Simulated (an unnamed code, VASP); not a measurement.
## One calculation of TiC, two programs

File POSCAR:

```
TiC
1.0
    0.0000000000      2.1640000000      2.3263000000
    2.1640000000      0.0000000000      2.3263000000
    2.1640000000      2.1640000000      0.0000000000
Ti C
1 1
Direct
    0.0000000000      0.0000000000      0.0000000000
    0.5000000000      0.5000000000      0.5000000000
```

INCAR.step1

```
PREC     = Accurate       # precision mode
ENCUT    = 520            # plane-wave cutoff, eV
ISMEAR   = 0              # smearing method
SIGMA    = 0.15           # smearing width, eV
LREAL    = False          # projectors in reciprocal space
LASPH    = True           # aspherical terms in the spheres
NELM     = 80             # most SCF steps
NBANDS   = 15             # bands
GGA      = PE             # functional
ALGO     = Normal         # electronic algorithm
EDIFF    = 1E-4           # SCF threshold, eV
LWAVE    = True           # write WAVECAR
LCHARG   = False          # write CHGCAR
```

Contents of INCAR.step2:

```
PREC     = Accurate       # precision mode
ENCUT    = 520            # plane-wave cutoff, eV
EDIFF    = 1E-7           # SCF threshold, eV
ISMEAR   = 0              # smearing method
SIGMA    = 0.15           # smearing width, eV
LREAL    = False          # projectors in reciprocal space
LASPH    = True           # aspherical terms in the spheres
NELM     = 80             # most SCF steps
ALGO     = Normal         # electronic algorithm
ISIF     = 2              # what is computed and relaxed
LWAVE    = False          # write WAVECAR
LCHARG   = True           # write CHGCAR
METAGGA  = R2SCAN         # meta-GGA
LMIXTAU  = True         
LELF     = True           # ELF
LVHAR    = True         
NBANDS   = 15             # bands
ISTART   = 1
```

The input KPOINTS:

```
regular mesh
0
Gamma
  18 18 18
```

Input for the unnamed code:

```yaml
crystal:
  lattice:
    - [0.0, 2.164, 2.3263]
    - [2.164, 0.0, 2.3263]
    - [2.164, 2.164, 0.0]
  atoms:
    - { symbol: Ti, position: [0.0, 0.0, 0.0] }
    - { symbol: C, position: [0.5, 0.5, 0.5] }
basis:
  ecutwfc: 500
kpoints:
  mp_grid: { grid: [18, 18, 18] }
hamiltonian:
  xc: r2scan
scf:
  occupations: { method: gaussian, width: 0.15 }
output:
  forces: true
  stress: true
  eigenvalues: true
```

Change from the starting cell: strain +0.0750 x Voigt [0, 0, 1, 0, 0, 0], atoms carried along.

Alike in both runs: task single point; functional r2SCAN; k mesh 18 × 18 × 18; occupations gaussian, width 0.15 eV; no spin polarisation.

```csv
,VASP,unnamed code
version,VASP 6.6.1,unnamed code
potentials or method,"VASP PAW PBE potentials, release 64 (Ti_sv, C)","scalar-relativistic, plane waves, PAW"
plane-wave cutoff (eV),520,500
valence electrons in the cell,16,16
```

VASP gave:

| Property | Result |
| --- | --- |
| gap on the k mesh at the Fermi level (eV) | none |
| pressure (GPa) | -13.5 |
| traceless stress, the component that is largest in VASP (GPa) | -12.06 |

Task: What did the unnamed code give for the same quantities?

Result: gap on the k mesh at the Fermi level (eV): none; pressure (GPa): -14.3; traceless stress, the component that is largest in VASP (GPa): -11.78.

VASP's potentials were made for PBE, not for r2SCAN. A gap of «none» marks a metal or a gap that the smearing closes.

Cost of the runs:

|  | unnamed code | VASP |
| --- | --- | --- |
| wall time | 10 s | not given |
| run on | 1 thread | 1 core |
| processor | Intel Xeon at 2.7 GHz | Intel Xeon Platinum 8259CL (Skylake/Cascade Lake) |
| launch command | `dft run input.yaml --threads 1 --pin off --max-ram 2560MiB --backend cpu --events-out ev --progress --plain --runs-dir out` | `mpirun -np 1 vasp_std > vasp.out` |

Each time is that of a single run on a shared host, so it is rough. A run may also have computed things that aren't shown. The unnamed code was a development build. These times show the scale of the cost.
